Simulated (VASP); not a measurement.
SiSbSe: single point with PBE

SiSbSe:

```
Si Sb Se
1.0
     3.53270    0.00000    0.00000
     0.00000    3.53270    0.00000
     0.00000    0.00000    5.73233
Si Sb Se
1 1 1
Direct
  0.00000 0.00000 0.00000
  0.00000 0.00000 0.50000
  0.50000 0.50000 0.00000
```

The cell was generated, and may not be a known phase.

```yaml
Program: VASP 6.6.1
Task: single point
Functional: PBE
Potentials_or_basis: VASP PAW PBE potentials, release 64 (Si, Sb, Se)
Cutoff: 500 eV
k_mesh: 6 × 6 × 3
Occupations: gaussian, width 0.2 eV
Spin: no spin polarisation
Dipole_correction: no
Further_INCAR_settings: ALGO = Normal; EDIFF = 1e-06; NBANDS = 14
```

| Property | Result |
| --- | --- |
| Pressure | 0.1 GPa |
| Band gap on the k mesh | zero (an odd number of electrons rules out a gap without spin polarisation) |

Levels at points of the mesh, in eV from the Fermi level:
| k point | band 4 | band 5 | band 6 | band 7 | band 8 | band 9 | band 10 | band 11 |
| --- | --- | --- | --- | --- | --- | --- | --- | --- |
| (0.00, 0.00, 0.00) | -3.78 | -3.78 | -3.66 | 0.61 | 2.62 | 2.62 | 2.72 | 6.10 |
| (0.50, 0.00, 0.00) | -3.65 | -3.03 | -2.99 | -2.16 | 0.71 | 1.56 | 1.68 | 4.03 |
| (0.50, 0.50, 0.00) | -7.03 | -5.01 | -2.55 | -1.87 | -1.55 | -1.55 | 3.10 | 3.10 |

Run time: 28 s on 1 thread of Intel Xeon 8481C, on a shared host, peak memory 0.18 GiB.

Caveat: the k points lie up to 0.37 Å⁻¹ apart, too coarse for converged energies and pressures of a metal; spin-orbit coupling is left out, which moves the levels of the heavy elements; an odd number of electrons without spin polarisation forces a metal; a magnetic or distorted state may lie lower.
